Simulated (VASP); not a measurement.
Write the native input for VASP 6.6.1 that does the following.

* Task: single point
* Functional: PBE
* Potentials or basis: VASP PAW PBE potentials, release 64 (Si, Ni)
* Cutoff: 520 eV
* k mesh: 12 × 12 × 1
* Occupations: methfessel-paxton, width 0.1 eV
* Spin: no spin polarisation
* Dipole correction: yes
* Further INCAR settings: ALGO = Normal; EDIFF = 1e-06; NBANDS = 79; NELMDL = -8

The structure of Si2Ni lies in POSCAR:

```
Si2Ni
1.0
    3.8512301292      0.0000000000      0.0000000000
   -1.9256150646      3.3352631277      0.0000000000
    0.0000000000      0.0000000000     34.4393891367
Si Ni
14 7
Direct
    0.0000000000      1.0000000000      0.2081018242
    0.3333333333      0.6666666667      0.2489456550
    0.6666666667      0.3333333333      0.2955686582
    1.0000000000      1.0000000000      0.3408479906
    0.3333333333      0.6666666667      0.3864602806
    0.6666666667      0.3333333333      0.4315743329
    0.0000000000      0.0000000000      0.4775533673
    0.3333333333      0.6666666667      0.5224478825
    0.6666666667      0.3333333333      0.5684269380
    1.0000000000      0.0000000000      0.6135409692
    0.3333333333      0.6666666667      0.6591532921
    0.6666666667      0.3333333333      0.7044325890
    0.0000000000      0.0000000000      0.7510555867
    0.3333333333      0.6666666667      0.7918994058
    0.6666666667      0.3333333333      0.2284823104
    0.3333333333      0.6666666667      0.3181478333
    0.0000000000      0.0000000000      0.4091432256
    0.6666666667      0.3333333333      0.5000006441
    0.3333333333      0.6666666667      0.5908580463
    0.0000000000      0.0000000000      0.6818534579
    0.6666666667      0.3333333333      0.7715189135
```

One way to write it, as run:

INCAR

```
SYSTEM = Si2Ni
ALGO = Normal ; DIPOL = 0.5 0.5 0.500
EDIFF = 1E-6 ; ENCUT = 520
GGA = PE ; GGA_COMPAT = .False.
IDIPOL = 3 ; ISIF = 2
ISMEAR = 1 ; LASPH = .True.
LCHARG = .False. ; LDIPOL = .True.
LREAL = .False. ; LWAVE = .False.
NBANDS = 79 ; NELM = 120
NELMDL = -8 ; PREC = Accurate
SIGMA = 0.1
```

KPOINTS

```
k-points
0
Gamma
  12 12 1
  0 0 0
```

Potentials or basis: VASP PAW PBE potentials, release 64 (Si, Ni).

The run is started by

```sh
$ cat potpaw_PBE.64/Si/POTCAR potpaw_PBE.64/Ni/POTCAR > POTCAR
$ mpirun -np 1 vasp_std > vasp.out
```

Results of the run:

The largest force is 0.012 eV/Å. The band gap on the k mesh is zero (bands 63 and 64 overlap by 1.58 eV).

Run time: 47 min on 1 thread of Oxide Virtual Turin-like Processor, on a shared host, peak memory 0.75 GiB.
